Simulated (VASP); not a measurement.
A run of VASP 6.6.1 is set up as follows.

The input INCAR:

```
ALGO = Normal
EDIFF = 1E-6
ENCUT = 500
GGA = RP
GGA_COMPAT = F
ISIF = 2
ISMEAR = -1
ISPIN = 2
LASPH = T
LCHARG = F
LMAXMIX = 4
LORBIT = 11
LREAL = F
LWAVE = F
MAGMOM = 0.5 0.5 0.5
NBANDS = 26
NELM = 200
PREC = Accurate
SIGMA = 0.05
```

The input KPOINTS:

```
k-points
0
Gamma
  9 9 13
```

POSCAR

```
Pd
1.0
    4.5505460611      0.0000000000      0.0000000000
   -2.2752730306      3.9408884900      0.0000000000
    0.0000000000      0.0000000000      2.6989711876
Pd
3
Direct
    1.0000000000      1.0000000000      0.0000000000
    0.3333333333      0.6666666667      0.5000000000
    0.6666666667      0.3333333333      0.5000000000
```

Potentials or basis: VASP PAW PBE potentials, release 64 (Pd).

The run is started by

```console
$ cat potpaw_PBE.64/Pd/POTCAR > POTCAR
$ mpirun -np 1 vasp_std > vasp.out
```

Q: Estimate the net moment.

A: 0.50 μB per cell.

Q: Predict the pressure.

A: 0.0 GPa.

Stress tensor (GPa, compression positive):
```
-0.25  0.00  0.00
 0.00 -0.25  0.00
 0.00  0.00  0.41
```

Caveat: a moment this small can come from the mesh or the smearing; the PAW data sets were made with another functional, which shifts forces and pressure a little.

The RPBE single point behind this (3 atoms in its input) took 4.8 min (wall time) on one MPI rank of virtual AMD Turin. The host was shared with other jobs, which can slow a run.
